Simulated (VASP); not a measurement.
# Sr2Ti3O8 in VASP: single point with PBEsol

Aim: the single point of Sr2Ti3O8 with PBEsol.

Everything below comes from runs of VASP 6.6.1. Logs are shortened: lines on timing, memory, paths and dates and some standing lists are left out, and cuts for length are marked.

## Step 1: The cell of the first run

The cell holds a slab with vacuum, 26 atoms: a = 5.504 Å, b = 5.504 Å, c = 23.142 Å, α = 90.00°, β = 90.00°, γ = 89.64°.

## Step 2: Single point, PBEsol

INCAR reads:

```
ALGO = Normal
DIPOL = 0.5 0.5 0.500
EDIFF = 1E-6
ENCUT = 520
GGA = PS
IDIPOL = 3
ISIF = 2
ISMEAR = 0
LASPH = True
LCHARG = False
LDIPOL = True
LREAL = Auto
LWAVE = False
NBANDS = 123
NELM = 100
PREC = Accurate
SIGMA = 0.05
```

KPOINTS reads:

```
k-points
0
Gamma
  5 5 1
```

POSCAR reads:

```
Sr2Ti3O8
1.0
    5.5043380451      0.0000000000      0.0000000000
    0.0344432879      5.5042302799      0.0000000000
    0.0000000000      0.0000000000     23.1424098445
O Ti Sr
16 6 4
Direct
    0.7500000000      0.2500000000      0.3270125814
    0.2500000000      0.2500000000      0.3341386745
    0.7500000000      0.7500000000      0.3341386745
    0.2500000000      0.7500000000      0.3377883571
    0.5211381075      0.4788618925      0.4159586983
    0.9788618925      0.0211381075      0.4159586983
    0.2500000000      0.7500000000      0.4921420955
    0.7500000000      0.7500000000      0.5000000766
    0.2500000000      0.2500000000      0.5000000766
    0.7500000000      0.2500000000      0.5078580296
    0.0211381507      0.9788618493      0.5840413012
    0.4788618493      0.5211381507      0.5840413012
    0.7500000000      0.2500000000      0.6622115999
    0.2500000000      0.2500000000      0.6658612987
    0.7500000000      0.7500000000      0.6658612987
    0.2500000000      0.7500000000      0.6729874073
    0.5038120182      0.4961879818      0.3369025335
   -0.0038120182      0.0038120182      0.3369025335
    0.0000000091     -0.0000000091      0.5000000291
    0.4999999909      0.5000000091      0.5000000291
    0.4961879691      0.5038120309      0.6630974676
    0.0038120309     -0.0038120309      0.6630974676
    0.0024534962      0.5024534962      0.4112438837
    0.4975465038     -0.0024534962      0.4112438837
    0.5024534762      0.0024534762      0.5887560015
   -0.0024534762      0.4975465238      0.5887560015
```

Potentials or basis: VASP PAW PBE potentials, release 64 (O, Ti_sv, Sr_sv).

The run is started by

```sh
> cat potpaw_PBE.64/O/POTCAR potpaw_PBE.64/Ti_sv/POTCAR potpaw_PBE.64/Sr_sv/POTCAR > POTCAR
> mpirun -np 1 vasp_std > vasp.out
```

OUTCAR:

```text
EDIFF = 1E-6
   ENCUT = 520
   GGA = PS
   ISIF = 2
   ISMEAR = 0
   LASPH = True
   LREAL = Auto
   NELM = 100
   PREC = Accurate

 ion  position               nearest neighbor table
   1  0.750  0.250  0.327-  17 1.92  18 1.92  23 2.77  24 2.77
   2  0.250  0.250  0.334-  17 1.95  18 1.95  23 2.64  24 2.64
   3  0.750  0.750  0.334-  17 1.95  18 1.95  23 2.64  24 2.64
   4  0.250  0.750  0.338-  17 1.97  18 1.97  23 2.57  24 2.57
   5  0.521  0.479  0.416-  17 1.83  20 1.95  24 2.66  23 2.66  24 2.86  23 2.86
   6  0.979  0.021  0.416-  18 1.83  19 1.95  23 2.66  24 2.66  23 2.86  24 2.86
   7  0.250  0.750  0.492-  19 1.95  20 1.95  23 2.69  24 2.69  25 2.98  26 2.98
   8  0.750  0.750  0.500-  19 1.95  20 1.95  25 2.83  26 2.83  23 2.83  24 2.83
   9  0.250  0.250  0.500-  19 1.95  20 1.95  25 2.83  26 2.83  23 2.83  24 2.83
  10  0.750  0.250  0.508-  19 1.95  20 1.95  25 2.69  26 2.69  23 2.98  24 2.98
  11  0.021  0.979  0.584-  22 1.83  19 1.95  26 2.66  25 2.66  26 2.86  25 2.86
  12  0.479  0.521  0.584-  21 1.83  20 1.95  25 2.66  26 2.66  25 2.86  26 2.86
  13  0.750  0.250  0.662-  21 1.97  22 1.97  25 2.57  26 2.57
  14  0.250  0.250  0.666-  21 1.95  22 1.95  25 2.64  26 2.64
  15  0.750  0.750  0.666-  21 1.95  22 1.95  25 2.64  26 2.64
  16  0.250  0.750  0.673-  21 1.92  22 1.92  25 2.77  26 2.77
  17  0.504  0.496  0.337-   5 1.83   1 1.92   3 1.95   2 1.95   4 1.97  24 3.24  23 3.24  24 3.25
                            23 3.25
  18  0.996  0.004  0.337-   6 1.83   1 1.92   3 1.95   2 1.95   4 1.97  23 3.24  24 3.24  23 3.25
                            24 3.25
  19  0.000  1.000  0.500-   7 1.95  10 1.95  11 1.95   6 1.95   8 1.95   9 1.95  26 3.42  25 3.42
                            23 3.42  24 3.42  26 3.45  25 3.45  23 3.45  24 3.45
  20  0.500  0.500  0.500-   7 1.95  10 1.95  12 1.95   5 1.95   8 1.95   9 1.95  25 3.42  26 3.42
                            24 3.42  23 3.42  25 3.45  26 3.45  24 3.45  23 3.45
  21  0.496  0.504  0.663-  12 1.83  16 1.92  14 1.95  15 1.95  13 1.97  25 3.24  26 3.24  25 3.25
                            26 3.25
  22  0.004  0.996  0.663-  11 1.83  16 1.92  14 1.95  15 1.95  13 1.97  26 3.24  25 3.24  26 3.25
                            25 3.25
  23  0.002  0.502  0.411-   4 2.57   2 2.64   3 2.64   6 2.66   5 2.66   7 2.69   1 2.77   9 2.83
                             8 2.83   6 2.86   5 2.86  10 2.98  18 3.24  17 3.24  18 3.25  17 3.25
  24  0.498  0.998  0.411-   4 2.57   2 2.64   3 2.64   5 2.66   6 2.66   7 2.69   1 2.77   9 2.83
                             8 2.83   5 2.86   6 2.86  10 2.98  17 3.24  18 3.24  17 3.25  18 3.25
  25  0.502  0.002  0.589-  13 2.57  15 2.64  14 2.64  12 2.66  11 2.66  10 2.69  16 2.77   8 2.83
                             9 2.83  12 2.86  11 2.86   7 2.98  21 3.24  22 3.24  21 3.25  22 3.25
  26  0.998  0.498  0.589-  13 2.57  15 2.64  14 2.64  11 2.66  12 2.66  10 2.69  16 2.77   8 2.83
                             9 2.83  11 2.86  12 2.86   7 2.98  22 3.24  21 3.24  22 3.25  21 3.25

  LATTYP: Found a base centered orthorhombic cell.
 ALAT       =     7.7599162128
 B/A-ratio  =     1.0062771816
 C/A-ratio  =     2.9823015107

  Lattice vectors:

 A1 = (  -0.0344432879,  -5.5042302799,   0.0000000000)
 A2 = (   5.5043380451,   0.0000000000,   0.0000000000)
 A3 = (   0.0000000000,   0.0000000000,  23.1424098445)

Analysis of symmetry for initial positions (statically):
=====================================================================
 Subroutine PRICEL returns:
 Original cell was already a primitive cell.

 Routine SETGRP: Setting up the symmetry group for a
 base centered orthorhombic supercell.

 Subroutine GETGRP returns: Found  8 space group operations
 (whereof  4 operations were pure point group operations)
 out of a pool of  8 trial point group operations.

The static configuration has the point symmetry C_2h.
 The point group associated with its full space group is D_2h.

Analysis of symmetry for dynamics (positions and initial velocities):
=====================================================================
 Subroutine PRICEL returns:
 Original cell was already a primitive cell.

 Routine SETGRP: Setting up the symmetry group for a
 base centered orthorhombic supercell.

 Subroutine GETGRP returns: Found  8 space group operations
 (whereof  4 operations were pure point group operations)
 out of a pool of  8 trial point group operations.

The dynamic configuration has the point symmetry C_2h.
 The point group associated with its full space group is D_2h.

 Subroutine INISYM returns: Found  8 space group operations
 (whereof  4 operations are pure point group operations),
 and found     1 'primitive' translations

----------------------------------------------------------------------------------------

                                     Primitive cell

  volume of cell :     701.1489

  direct lattice vectors                    reciprocal lattice vectors
     5.504338045  0.000000000  0.000000000     0.181674888 -0.001136849  0.000000000
     0.034443288  5.504230280  0.000000000     0.000000000  0.181678445  0.000000000
     0.000000000  0.000000000 23.142409845     0.000000000  0.000000000  0.043210712

  length of vectors
     5.504338045  5.504338045 23.142409845     0.181678445  0.181678445  0.043210712

  position of ions in fractional coordinates (direct lattice)
     0.750000000  0.250000000  0.327012581
     0.250000000  0.250000000  0.334138674
     0.750000000  0.750000000  0.334138674
     0.250000000  0.750000000  0.337788357
[... 61 lines left out ...]

  Cartesian coordinates                     Fractional coordinates (reciprocal lattice)
     0.036334978 -0.000227370  0.000000000     0.200000000 -0.000000000  0.000000000
     0.000000000  0.036335689  0.000000000     0.000000000  0.200000000  0.000000000
     0.000000000  0.000000000  0.043210712     0.000000000  0.000000000  1.000000000

  Length of vectors
     0.036335689  0.036335689  0.043210712

  Shift w.r.t. Gamma in fractional coordinates (k-lattice)
     0.000000000  0.000000000  0.000000000

 Subroutine IBZKPT returns following result:
 ===========================================

 Found      9 irreducible k-points:

 Following reciprocal coordinates:
            Coordinates               Weight
  0.000000  0.000000  0.000000      1.000000
  0.200000 -0.000000  0.000000      4.000000
  0.400000  0.000000  0.000000      4.000000
  0.200000  0.200000  0.000000      2.000000
  0.400000  0.200000  0.000000      4.000000
 -0.400000  0.200000  0.000000      4.000000
 -0.200000  0.200000  0.000000      2.000000
  0.400000  0.400000  0.000000      2.000000
 -0.400000  0.400000  0.000000      2.000000
   k-points           NKPTS =      9   k-points in BZ     NKDIM =      9   number of bands    NBANDS=    123
   number of dos      NEDOS =    301   number of ions     NIONS =     26
   total plane-waves  NPLWV = 317520
   dimension x,y,z NGX =    42 NGY =   42 NGZ =  180
   dimension x,y,z NGXF=    84 NGYF=   84 NGZF=  360
   ions per type =              16   6   4
   NGX,Y,Z   is equivalent  to a cutoff of  12.69, 12.69, 12.93 a.u.
   NGXF,Y,Z  is equivalent  to a cutoff of  25.37, 25.37, 25.86 a.u.
 SYSTEM =  unknown system
   PREC   = accura    normal or accurate (medium, high low for compatibility)
   ISTART =      0    job   : 0-new  1-cont  2-samecut
   ICHARG =      2    charge: 1-file 2-atom 10-const
   ISPIN  =      1    spin polarized calculation?
   LNONCOLLINEAR =      F non collinear calculations
   LSORBIT =      F    spin-orbit coupling
   LASPH  =      T    aspherical Exc in radial PAW
   ENCUT  =  520.0 eV  38.22 Ry    6.18 a.u.  10.23 10.23 43.03*2*pi/ulx,y,z
   NELM   =    100;   NELMIN=  2; NELMDL= -5     # of ELM steps
   EDIFF  = 0.1E-05   stopping-criterion for ELM
   LREAL  =      T    real-space projection
   EDIFFG = 0.1E-04   stopping-criterion for IOM
   NSW    =      0    number of steps for IOM
   IBRION =     -1    ionic relax: 0-MD 1-quasi-New 2-CG
   NFREE  =      0    steps in history (QN), initial steepest desc. (CG)
   ISIF   =      2    stress and relaxation
   ISYM   =      2    0-nonsym 1-usesym 2-fastsym
   POTIM  = 0.5000    time-step for ionic-motion
   TEBEG  =    0.0;   TEEND  =   0.0 temperature during run
   PSTRESS=    0.0 pullay stress
   NELECT =     208.0000    total number of electrons
   NUPDOWN=      -1.0000    fix difference up-down
   EMIN   =  10.00;   EMAX   =-10.00  energy-range for DOS
   EFERMI =   0.00;   METHOD = LEGACY
   ISMEAR =     0;   SIGMA  =   0.05  broadening in eV -4-tet -1-fermi 0-gaus
   EFERMI_NEDOS =   21; number of points for ismear=-14 and -15
   IALGO  =     38    algorithm
   IMIX   =      4    mixing-type and parameters
     AMIX     =   0.40;   BMIX     =  1.00
     AMIX_MAG =   1.60;   BMIX_MAG =  1.00
  volume/ion in A,a.u.               =      26.97       181.98
  Fermi-wavevector in a.u.,A,eV,Ry     =   1.091840  2.063279 16.219717  1.192116
  Thomas-Fermi vector in A             =   2.228094
   LORBIT       =      0    0 simple, 1 ext, 2 COOP (PROOUT), +10 PAW based schemes
   GGA     = PS    functional components
   LHFCALC =     F    Hartree Fock is set to
   AEXX    =    0.0000 exact exchange contribution
   IVDW    =     0    specifies the selected vdW correction
   LEPSILON=     F    determine dielectric tensor
   LRPA    =     F    only Hartree local field effects (RPA)
 non-spin polarized calculation
 Gauss-broadening in eV      SIGMA  =   0.05
  energy-cutoff  :      520.00
  volume of cell :      701.15
 maximum number of plane-waves:     18910
 NGX is ok and might be reduce to    42

 number of electron     207.9999999 magnetization

 dipolmoment           0.000000      0.000000      0.000017 electrons x Angstroem

 Free energy of the ion-electron system (eV)
  ---------------------------------------------------
  ext. energy  EPLUGINS =         0.00000000
  ---------------------------------------------------
  free energy    TOTEN  =      -220.11371769 eV

  energy without entropy =     -220.11371769  energy(sigma->0) =     -220.11371769

 E-fermi :  -0.7776     XC(G=0):  -5.4734

 val. band max:       -1.0514501182   @ k =   0.0000   0.0000   0.0000
 cond. band min:       0.1115700760   @ k =   0.0000   0.0000   0.0000
 fundamental gap:      1.1630201942
 Fermi energy:        -0.7775868549

 k-point     1 :       0.0000    0.0000    0.0000
  band No.  band energies     occupation
      1     -58.1340      2.00000
      2     -58.1308      2.00000
      3     -57.8462      2.00000
      4     -57.8461      2.00000
      5     -57.8430      2.00000
      6     -57.8429      2.00000
[... 1060 lines left out ...]
    115       2.0789      0.00000
    116       2.1593      0.00000
 [bands above 116 left out]

------------------------ aborting loop because EDIFF is reached ----------------------------------------

 vacuum level on the upper side and lower side of the slab       (xc-potential included)        -0.123        -0.124

  FORCE on cell =-STRESS in cart. coord.  units (eV):
  Direction    XX          YY          ZZ          XY          YZ          ZX
  --------------------------------------------------------------------------------------
  -------------------------------------------------------------------------------------
  Total       -9.1924661     -9.1912574      1.2194509     -0.0965792     -0.0000000      0.0000000
  in kB      -21.0054672    -21.0027052      2.7865357     -0.2206907     -0.0000000      0.0000000
  external PRESSURE =     -13.0738789 kB  Pullay stress =       0.0000000 kB

 VOLUME and BASIS-vectors are now :
 -----------------------------------------------------------------------------
  energy-cutoff  :      520.00
  volume of cell :      701.15
      direct lattice vectors                 reciprocal lattice vectors
     5.504338045  0.000000000  0.000000000     0.181674888 -0.001136849  0.000000000
     0.034443288  5.504230280  0.000000000     0.000000000  0.181678445  0.000000000
     0.000000000  0.000000000 23.142409845     0.000000000  0.000000000  0.043210712

 POSITION                                       TOTAL-FORCE (eV/Angst)
 -----------------------------------------------------------------------------------
      4.13686      1.37606      7.56786         0.000000     -0.000000     -0.024268
      1.38470      1.37606      7.73277         0.000000     -0.000000     -0.025346
      4.15409      4.12817      7.73277         0.000000     -0.000000     -0.025346
      1.40192      4.12817      7.81724         0.000000     -0.000000     -0.024315
      2.88501      2.63577      9.62629        -0.002016      0.002028      0.050121
      5.38871      0.11635      9.62629         0.002016     -0.002028      0.050121
[... 18 lines left out ...]
      2.76576      0.01350     13.62523        -0.006427     -0.006387     -0.020425
      5.50797      2.73861     13.62523         0.006427      0.006387     -0.020425
 -----------------------------------------------------------------------------------
    total drift:                               -0.000207     -0.000205     -0.003080

  FREE ENERGIE OF THE ION-ELECTRON SYSTEM (eV)
  ---------------------------------------------------
  free  energy   TOTEN  =      -220.1137176865 eV

  energy  without entropy=     -220.1137176865  energy(sigma->0) =     -220.11371769

 vacuum level on the upper side and lower side of the slab         4.150         4.150
```

Run time: 42 min. Hardware: 1 thread of Oxide Virtual Turin-like, shared host; peak memory 0.89 GiB.

What came out:

```
Free energy            : -220.1137 eV
Largest force          : 0.082 eV/Å
Band gap on the k mesh : 1.16 eV
```

Forces in eV/Å, atoms in the order of the input:
```
O    0.000  0.000 -0.024
O    0.000  0.000 -0.025
O    0.000  0.000 -0.025
O    0.000  0.000 -0.024
O   -0.002  0.002  0.050
O    0.002 -0.002  0.050
O    0.000  0.000  0.006
O    0.000  0.000  0.000
O    0.000  0.000  0.000
O    0.000  0.000 -0.006
O   -0.002  0.002 -0.050
O    0.002 -0.002 -0.050
O    0.000  0.000  0.024
O    0.000  0.000  0.025
O    0.000  0.000  0.025
O    0.000  0.000  0.024
Ti  -0.005  0.005 -0.081
Ti   0.005 -0.005 -0.081
Ti   0.000  0.000  0.000
Ti   0.000  0.000  0.000
Ti   0.005 -0.005  0.081
Ti  -0.005  0.005  0.081
Sr  -0.006 -0.006  0.020
Sr   0.006  0.006  0.020
Sr  -0.006 -0.006 -0.020
Sr   0.006  0.006 -0.020
```

Caveat: the PAW data sets were made with another functional, which shifts forces and pressure a little.
